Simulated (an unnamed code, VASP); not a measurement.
## MoS2: VASP beside the unnamed code

```
S Mo
1.0
     3.15530    0.00000    0.00000
    -1.57765    2.73257    0.00000
     0.00000    0.00000   24.52000
S Mo
2 1
Cartesian
  1.5776 0.9109 7.6859
  1.5776 0.9109 10.7869
  0.0000 1.8217 9.2360
```

Alike in both runs: task single point; functional PBEsol; dispersion D4; k mesh 12 × 12 × 1; occupations gaussian, width 0.04 eV; no spin polarisation.

|  | VASP | unnamed code |
| --- | --- | --- |
| version | VASP 6.6.1 | unnamed code |
| potentials or method | VASP PAW PBE potentials, release 64 (S, Mo_sv), cutoff 400 eV | scalar-relativistic, plane waves, PAW |
| valence electrons in the cell | 26 | 26 |

```tsv
	VASP	unnamed code	unnamed code less VASP
gap on the k mesh at the Fermi level (eV)	1.75	1.74	-0.010
least direct gap on the mesh (eV)	1.75	1.75	-0.005
rms of the force components (eV/Å)	0.006	0.006	0.0000
```

VASP's potentials were made for PBE, not for PBEsol, and the unnamed code warns of the same on its side.

Cost of the runs:

|  | VASP | unnamed code |
| --- | --- | --- |
| wall time | not given | 3.3 s |
| run on | 1 core | 2 threads |
| processor | AMD EPYC 7R43 (Zen 3) | Intel Xeon 6975P-C (Granite Rapids) |
| launch command | `mpirun -np 1 vasp_std > vasp.out` | `dft run input.yaml --threads 2 --pin off --max-ram 5120MiB --backend cpu --events-out ev --progress --plain --runs-dir out` |

Each run was timed once on a shared host, so it is rough. A run may also have computed things that aren't shown. The unnamed code was a development build.
